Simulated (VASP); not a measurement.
A run of VASP 6.6.1 is set up as follows.

File INCAR:

```
  PREC = Accurate
  ENCUT = 750
  EDIFF = 1E-6
  ISMEAR = 0
  SIGMA = 0.2
  LREAL = F
  LASPH = T
  NELM = 120
  ALGO = Normal
  ISIF = 2
  LWAVE = F
  LCHARG = F
  GGA = PE
  NBANDS = 22
  GGA_COMPAT = F
```

File KPOINTS:

```
regular mesh
0
Gamma
  4 4 3
```

The input POSCAR:

```
Li3H2
1.0
    4.8247374374      0.0000000028      0.0000000000
   -2.4123687211      4.1783451860      0.0000000000
    0.0000000000      0.0000000000      5.1062678110
Li H
6 4
Direct
    0.3191304250      1.0054967433      0.1134051060
   -0.0054967433      0.3136336818      0.1134051060
    0.6863663182      0.6808695750      0.1134051060
    1.0054967433      0.3191304250      0.6134051060
    0.3136336818     -0.0054967433      0.6134051060
    0.6808695750      0.6863663182      0.6134051060
    0.3333333333      0.6666666667      0.3605615907
    0.6666666667      0.3333333333      0.8605615907
    0.0000000000      0.0000000000      0.8604121613
    0.0000000000      0.0000000000      0.3604121613
```

Potentials or basis: VASP PAW PBE potentials, release 64 (Li_sv, H).

Run with:

```sh
$ cat potpaw_PBE.64/Li_sv/POTCAR potpaw_PBE.64/H/POTCAR > POTCAR
$ mpirun -np 1 vasp_std > vasp.out
```

Problem. What does it give for the band gap on the k mesh?

Solution. Zero (bands 11 and 12 overlap by 1.72 eV).

Problem. What does it give for the pressure?

Solution. -0.3 GPa.

Stress tensor (GPa, compression positive):
```
 0.00  0.00  0.00
 0.00  0.00  0.00
 0.00  0.00 -0.89
```

Caveat: the k points lie up to 0.41 Å⁻¹ apart, too coarse for converged energies and pressures of a metal.

Timing: the PBE single point behind this (10 atoms in its input) took 53 s on one MPI rank of Intel Xeon 8481C. The host was shared, so the time is rough.
